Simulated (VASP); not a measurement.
# F (Im-3m) in VASP: relaxation of cell and atoms with LDA

Aim: the relaxation of cell and atoms of F with LDA.

Everything below comes from runs of VASP 6.6.1. Logs are shortened: lines on timing, memory, paths and dates and some standing lists are left out, and cuts for length are marked.

**1. The cell of the first run**

The structure is cubic, space group Im-3m (No. 229). Conventional cell: a = 2.269 Å, b = 2.269 Å, c = 2.269 Å, α = 90.00°, β = 90.00°, γ = 90.00°. Within 2.6 Å of F (site symmetry m-3m) lie 14 F at 1.97 to 2.27 Å.

**2. Relaxation of cell and atoms, LDA, target pressure 93 GPa, at which the enthalpy is minimised**

INCAR

```
  ALGO = Normal
  EDIFF = 1E-7
  EDIFFG = -0.005
  ENCUT = 600
  GGA = CA
  GGA_COMPAT = F
  IBRION = 2
  ISIF = 3
  ISMEAR = -1
  LASPH = T
  LCHARG = F
  LREAL = F
  LWAVE = F
  NELM = 120
  NELMIN = 4
  NSW = 60
  PREC = Accurate
  PSTRESS = 930.0
  SIGMA = 0.1
```

KPOINTS

```
k-points
0
Gamma
  20 20 20
```

POSCAR

```
F
1.0
   -1.1347174144      1.1347174144      1.1347174144
    1.1347174144     -1.1347174144      1.1347174144
    1.1347174144      1.1347174144     -1.1347174144
F
1
Direct
    0.0000000000      0.0000000000      0.0000000000
```

Potentials or basis: VASP PAW LDA potentials, release 64 (F).

On the command line:

```
$ cat potpaw_LDA.64/F/POTCAR > POTCAR
$ mpirun -np 1 vasp_std > vasp.out
```

OUTCAR:

```text
EDIFF = 1E-7
   EDIFFG = -0.005
   ENCUT = 600
   GGA = CA
   IBRION = 2
   ISIF = 3
   ISMEAR = -1
   LASPH = T
   LREAL = F
   NELM = 120
   NELMIN = 4
   NSW = 60
   PREC = Accurate
   PSTRESS = 930.0

 ion  position               nearest neighbor table
   1  0.000  0.000  0.000-

  LATTYP: Found a body centered cubic cell.
 ALAT       =     2.2694348288

  Lattice vectors:

 A1 = (  -1.1347174144,   1.1347174144,   1.1347174144)
 A2 = (   1.1347174144,  -1.1347174144,   1.1347174144)
 A3 = (   1.1347174144,   1.1347174144,  -1.1347174144)

Analysis of symmetry for initial positions (statically):
=====================================================================
 Subroutine PRICEL returns:
 Original cell was already a primitive cell.

 Routine SETGRP: Setting up the symmetry group for a
 body centered cubic supercell.

 Subroutine GETGRP returns: Found 48 space group operations
 (whereof 48 operations were pure point group operations)
 out of a pool of 48 trial point group operations.

The static configuration has the point symmetry O_h .

Analysis of symmetry for dynamics (positions and initial velocities):
=====================================================================
 Subroutine PRICEL returns:
 Original cell was already a primitive cell.

 Routine SETGRP: Setting up the symmetry group for a
 body centered cubic supercell.

 Subroutine GETGRP returns: Found 48 space group operations
 (whereof 48 operations were pure point group operations)
 out of a pool of 48 trial point group operations.

The dynamic configuration has the point symmetry O_h .

 Subroutine INISYM returns: Found 48 space group operations
 (whereof 48 operations are pure point group operations),
 and found     1 'primitive' translations

----------------------------------------------------------------------------------------

                                     Primitive cell

  volume of cell :       5.8442

  direct lattice vectors                    reciprocal lattice vectors
    -1.134717414  1.134717414  1.134717414     0.000000000  0.440638342  0.440638342
     1.134717414 -1.134717414  1.134717414     0.440638342  0.000000000  0.440638342
     1.134717414  1.134717414 -1.134717414     0.440638342  0.440638342  0.000000000

  length of vectors
     1.965388214  1.965388214  1.965388214     0.623156719  0.623156719  0.623156719

  position of ions in fractional coordinates (direct lattice)
     0.000000000  0.000000000  0.000000000

  ion indices of the primitive-cell ions
   primitive index   ion index
                 1           1

----------------------------------------------------------------------------------------

 KPOINTS: k-points

Automatic generation of k-mesh.
 Grid dimensions read from file:
 generate k-points for:   20   20   20

 Generating k-lattice:

  Cartesian coordinates                     Fractional coordinates (reciprocal lattice)
     0.000000000  0.022031917  0.022031917     0.050000000  0.000000000  0.000000000
     0.022031917  0.000000000  0.022031917     0.000000000  0.050000000  0.000000000
     0.022031917  0.022031917  0.000000000     0.000000000  0.000000000  0.050000000

  Length of vectors
     0.031157836  0.031157836  0.031157836

  Shift w.r.t. Gamma in fractional coordinates (k-lattice)
     0.000000000  0.000000000  0.000000000

 Subroutine IBZKPT returns following result:
 ===========================================

 Found    256 irreducible k-points:

 Following reciprocal coordinates:
            Coordinates               Weight
  0.000000  0.000000  0.000000      1.000000
  0.050000  0.000000  0.000000     12.000000
  0.100000  0.000000  0.000000     12.000000
  0.150000  0.000000  0.000000     12.000000
  0.200000  0.000000  0.000000     12.000000
  0.250000  0.000000  0.000000     12.000000
[... 16 lines left out ...]
  0.200000  0.100000  0.000000     48.000000
  0.250000  0.100000  0.000000     48.000000
 [... further k-points ...]
   k-points           NKPTS =    256   k-points in BZ     NKDIM =    256   number of bands    NBANDS=      7
   number of dos      NEDOS =    301   number of ions     NIONS =      1
   total plane-waves  NPLWV =   4096
   dimension x,y,z NGX =    16 NGY =   16 NGZ =   16
   dimension x,y,z NGXF=    32 NGYF=   32 NGZF=   32
   ions per type =               1
   NGX,Y,Z   is equivalent  to a cutoff of  13.53, 13.53, 13.53 a.u.
   NGXF,Y,Z  is equivalent  to a cutoff of  27.07, 27.07, 27.07 a.u.
 SYSTEM =  unknown system
   PREC   = accura    normal or accurate (medium, high low for compatibility)
   ISTART =      0    job   : 0-new  1-cont  2-samecut
   ICHARG =      2    charge: 1-file 2-atom 10-const
   ISPIN  =      1    spin polarized calculation?
   LNONCOLLINEAR =      F non collinear calculations
   LSORBIT =      F    spin-orbit coupling
   LASPH  =      T    aspherical Exc in radial PAW
   ENCUT  =  600.0 eV  44.10 Ry    6.64 a.u.   3.93  3.93  3.93*2*pi/ulx,y,z
   NELM   =    120;   NELMIN=  4; NELMDL= -5     # of ELM steps
   EDIFF  = 0.1E-06   stopping-criterion for ELM
   LREAL  =      F    real-space projection
   EDIFFG = -.5E-02   stopping-criterion for IOM
   NSW    =     60    number of steps for IOM
   IBRION =      2    ionic relax: 0-MD 1-quasi-New 2-CG
   NFREE  =      1    steps in history (QN), initial steepest desc. (CG)
   ISIF   =      3    stress and relaxation
   ISYM   =      2    0-nonsym 1-usesym 2-fastsym
   POTIM  = 0.5000    time-step for ionic-motion
   TEBEG  =    0.0;   TEEND  =   0.0 temperature during run
   PSTRESS=  930.0 pullay stress
   NELECT =       7.0000    total number of electrons
   NUPDOWN=      -1.0000    fix difference up-down
   EMIN   =  10.00;   EMAX   =-10.00  energy-range for DOS
   EFERMI =   0.00;   METHOD = LEGACY
   ISMEAR =    -1;   SIGMA  =   0.10  broadening in eV -4-tet -1-fermi 0-gaus
   EFERMI_NEDOS =   21; number of points for ismear=-14 and -15
   IALGO  =     38    algorithm
   IMIX   =      4    mixing-type and parameters
     AMIX     =   0.40;   BMIX     =  1.00
     AMIX_MAG =   1.60;   BMIX_MAG =  1.00
  volume/ion in A,a.u.               =       5.84        39.44
  Fermi-wavevector in a.u.,A,eV,Ry     =   1.738600  3.285479 41.126760  3.022732
  Thomas-Fermi vector in A             =   2.811602
   LORBIT       =      0    0 simple, 1 ext, 2 COOP (PROOUT), +10 PAW based schemes
   GGA     = CA    functional components
   LHFCALC =     F    Hartree Fock is set to
   AEXX    =    0.0000 exact exchange contribution
   IVDW    =     0    specifies the selected vdW correction
   LEPSILON=     F    determine dielectric tensor
   LRPA    =     F    only Hartree local field effects (RPA)
 conjugate gradient relaxation of ions
 non-spin polarized calculation
  energy-cutoff  :      600.00
  volume of cell :        5.84
 maximum number of plane-waves:       206
   NGX =  7   NGY =  7   NGZ =  7

--------------------------------------- Ionic step        1  -------------------------------------------

 number of electron       7.0000009 magnetization

 Free energy of the ion-electron system (eV)
  ---------------------------------------------------
  ext. energy  EPLUGINS =         0.00000000
  ---------------------------------------------------
  free energy    TOTEN  =        -0.82962576 eV

  energy without entropy =       -0.78466416  energy(sigma->0) =       -0.80714496

------------------------ aborting loop because EDIFF is reached ----------------------------------------

  FORCE on cell =-STRESS in cart. coord.  units (eV):
  Direction    XX          YY          ZZ          XY          YZ          ZX
  --------------------------------------------------------------------------------------
  -------------------------------------------------------------------------------------
  Total        3.4402001      3.4402001      3.4402001      0.0000000     -0.0000000      0.0000000
  in kB      943.1290659    943.1290659    943.1290659      0.0000000     -0.0000000      0.0000000
  external PRESSURE =      13.1290659 kB  Pullay stress =     930.0000000 kB

 VOLUME and BASIS-vectors are now :
 -----------------------------------------------------------------------------
  energy-cutoff  :      600.00
  volume of cell :        5.84
      direct lattice vectors                 reciprocal lattice vectors
    -1.134717414  1.134717414  1.134717414     0.000000000  0.440638342  0.440638342
     1.134717414 -1.134717414  1.134717414     0.440638342  0.000000000  0.440638342
     1.134717414  1.134717414 -1.134717414     0.440638342  0.440638342  0.000000000
[... 44 lines left out ...]
  FREE ENERGIE OF THE ION-ELECTRON SYSTEM (eV)
  ---------------------------------------------------
  free  energy   TOTEN  =        -0.8531019351 eV

  energy  without entropy=       -0.8078041304  energy(sigma->0) =       -0.83045303

  enthalpy is  TOTEN    =         2.5627745692 eV   P V=        3.4158765043

--------------------------------------- Ionic step        3  -------------------------------------------

 number of electron       7.0000009 magnetization

 Free energy of the ion-electron system (eV)
  ---------------------------------------------------
  ext. energy  EPLUGINS =         0.00000000
  ---------------------------------------------------
  free energy    TOTEN  =        -0.83891896 eV

  energy without entropy =       -0.79382567  energy(sigma->0) =       -0.81637231

 E-fermi :   3.0524     XC(G=0): -14.3468

 val. band max:        3.0352828984   @ k =   0.2000   0.0500   0.0000
 cond. band min:       3.0531733131   @ k =   0.2500   0.2500   0.0000
 fundamental gap:      0.0178904147
 Fermi energy:         3.0523803938

 k-point     1 :       0.0000    0.0000    0.0000
  band No.  band energies     occupation
      1     -23.7692      2.00000
      2       4.1138      0.00005
      3       4.1138      0.00005
      4       4.1138      0.00005
      5      23.6871      0.00000
      6      46.7231      0.00000
      7      46.7231      0.00000

 k-point     2 :       0.0500    0.0000    0.0000
  band No.  band energies     occupation
      1     -23.6771      2.00000
      2       3.8792      0.00051
      3       4.0501      0.00009
      4       4.1045      0.00005
      5      23.8623      0.00000
      6      45.6345      0.00000
      7      45.8217      0.00000
[... 201 lines left out ...]
 k-point    23 :       0.2000    0.1000    0.0000
  band No.  band energies     occupation
      1     -21.3749      2.00000
      2      -0.7387      2.00000
      3       2.6735      1.95577
      4       3.6496      0.00509
      5      26.9083      0.00000
      6      34.5039      0.00000
      7      37.6924      0.00000

 k-point    24 :       0.2500    0.1000    0.0000
  band No.  band energies     occupation
      1     -20.5630      2.00000
      2      -2.0824      2.00000
      3       2.2269      1.99948
      4       3.5645      0.01187
      5      27.3745      0.00000
      6      33.1530      0.00000
      7      36.6909      0.00000

 [... further k-points ...]

------------------------ aborting loop because EDIFF is reached ----------------------------------------

  FORCE on cell =-STRESS in cart. coord.  units (eV):
  Direction    XX          YY          ZZ          XY          YZ          ZX
  --------------------------------------------------------------------------------------
  -------------------------------------------------------------------------------------
  Total        3.4014685      3.4014685      3.4014685     -0.0000000      0.0000000     -0.0000000
  in kB      929.9809422    929.9809422    929.9809422     -0.0000000      0.0000000     -0.0000000
  external PRESSURE =      -0.0190578 kB  Pullay stress =     930.0000000 kB

 VOLUME and BASIS-vectors are now :
 -----------------------------------------------------------------------------
  energy-cutoff  :      600.00
  volume of cell :        5.86
      direct lattice vectors                 reciprocal lattice vectors
    -1.135745426  1.135745426  1.135745426     0.000000000  0.440239501  0.440239501
     1.135745426 -1.135745426  1.135745426     0.440239501  0.000000000  0.440239501
     1.135745426  1.135745426 -1.135745426     0.440239501  0.440239501  0.000000000

 POSITION                                       TOTAL-FORCE (eV/Angst)
 -----------------------------------------------------------------------------------
      0.00000      0.00000     -0.00000         0.000000      0.000000     -0.000000
 -----------------------------------------------------------------------------------
    total drift:                               -0.000000     -0.000000      0.000000

  FREE ENERGIE OF THE ION-ELECTRON SYSTEM (eV)
  ---------------------------------------------------
  free  energy   TOTEN  =        -0.8389189576 eV

  energy  without entropy=       -0.7938256659  energy(sigma->0) =       -0.81637231

  enthalpy is  TOTEN    =         2.5626192012 eV   P V=        3.4015381587

 reached required accuracy - stopping structural energy minimisation
```

Wall time 6 s (1 thread of Intel Xeon 8481C, shared host); peak memory 0.11 GiB.

What came out:

- Free energy: -0.8389 eV
- Relaxed volume: 5.86 Å³/atom
- Relaxed cell: a = 1.967 Å, b = 1.967 Å, c = 1.967 Å, α = 109.47°, β = 109.47°, γ = 109.47°
- Space group after relaxing (to 0.1 Å): Im-3m (No. 229)
- Energy change on relaxing (the run minimises the enthalpy): -9.3 meV/atom
- Ionic steps: 3
- Pressure after relaxing: 93.0 GPa
- Band gap on the k mesh: zero (an odd number of electrons rules out a gap without spin polarisation)

The path:
| step | energy change (eV) | largest force (eV/Å) | pressure (GPa) | volume (Å³) |
| --- | --- | --- | --- | --- |
| 1 | 0.0000 | 0.0000 | 94.31 | 5.84 |
| 2 | -0.0235 | 0.0000 | 90.99 | 5.88 |
| 3 | -0.0093 | 0.0000 | 93.00 | 5.86 |

Final structure:
```yaml
crystal:
  lattice:
    - [-1.13575, 1.13575, 1.13575]
    - [1.13575, -1.13575, 1.13575]
    - [1.13575, 1.13575, -1.13575]
  atoms:
    - { symbol: F, position: [0.00000, 0.00000, 0.00000] }
```

Caveat: the cell is relaxed towards a set pressure, so the run minimises the enthalpy, not the energy; an odd number of electrons without spin polarisation forces a metal; a magnetic or distorted state may lie lower.
